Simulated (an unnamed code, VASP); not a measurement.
# TiC: VASP beside the unnamed code

The input INCAR:

```
SYSTEM = TiC
PREC = Accurate
ENCUT = 600
EDIFF = 1E-7
ISMEAR = 0
SIGMA = 0.1
LREAL = .FALSE.
LASPH = .TRUE.
NELM = 80
ALGO = Normal
ISIF = 3
LWAVE = .FALSE.
LCHARG = .FALSE.
GGA = PE
IBRION = 2
NSW = 90
EDIFFG = -0.04
```

The input KPOINTS:

```
regular mesh
0
G
  6 6 6
  0 0 0
```

File POSCAR:

```
TiC
1.0
    3.0293392400      0.0000000000      0.0000000000
    0.0000000000      3.0293392400      0.0000000000
    0.0000000000      0.0000000000      3.0293392400
Ti C
1 1
Direct
    0.0000000000      0.0000000000      0.0000000000
    0.5000000000      0.5000000000      0.5000000000
```

Input for the unnamed code:

```yaml
crystal:
  lattice:
    - [3.02933924, 0.0, 0.0]
    - [0.0, 3.02933924, 0.0]
    - [0.0, 0.0, 3.02933924]
  atoms:
    - { symbol: Ti, position: [0.0, 0.0, 0.0] }
    - { symbol: C, position: [0.5, 0.5, 0.5] }
basis:
  ecutwfc: 420
kpoints:
  mp_grid: { grid: [6, 6, 6] }
hamiltonian:
  xc: pbe
scf:
  occupations: { method: gaussian, width: 0.1 }
  lower_state_search: "off"
output:
  forces: true
  stress: true
  eigenvalues: true
relax:
  adjacent_minimum: "off"
  f_tol: 0.04
  max_steps: 70
  cell: { stress_tol: 0.4 }
```

Alike in both runs: task relaxation of cell and atoms; functional PBE; k mesh 6 × 6 × 6; occupations gaussian, width 0.1 eV; no spin polarisation.

|  | VASP | unnamed code |
| --- | --- | --- |
| version | VASP 6.6.1 | unnamed code |
| potentials or method | VASP PAW PBE potentials, release 64 (Ti_sv, C), cutoff 600 eV | scalar-relativistic, plane waves, PAW |
| valence electrons in the cell | 16 | 16 |

The unnamed code gave:

| Quantity | Value |
| --- | --- |
| gap on the k mesh at the Fermi level, each at its own relaxed structure (eV) | none |
| relaxed volume (Å³/atom) | 9.92 |
| relaxed cell length with the largest relative difference (Å) | 2.708 |

Task: Estimate VASP's values.

Result: gap on the k mesh at the Fermi level, each at its own relaxed structure (eV): none; relaxed volume (Å³/atom): 9.89; relaxed cell length with the largest relative difference (Å): 2.705.

A gap of «none» marks a metal or a gap that the smearing closes.

Noted on VASP's run: the volume moved by over 15 %.

Time and hardware:

- unnamed code: 4.2 s of wall time on 1 thread of an Arm Neoverse V2, started by `dft run input.yaml --threads 1 --pin off --max-ram 2560MiB --backend cpu --events-out ev --progress --plain --runs-dir out`.

Each run was timed once on a shared host, so it is rough. The unnamed code's time covers its whole relaxation, of 6 steps. The unnamed code was a development build.
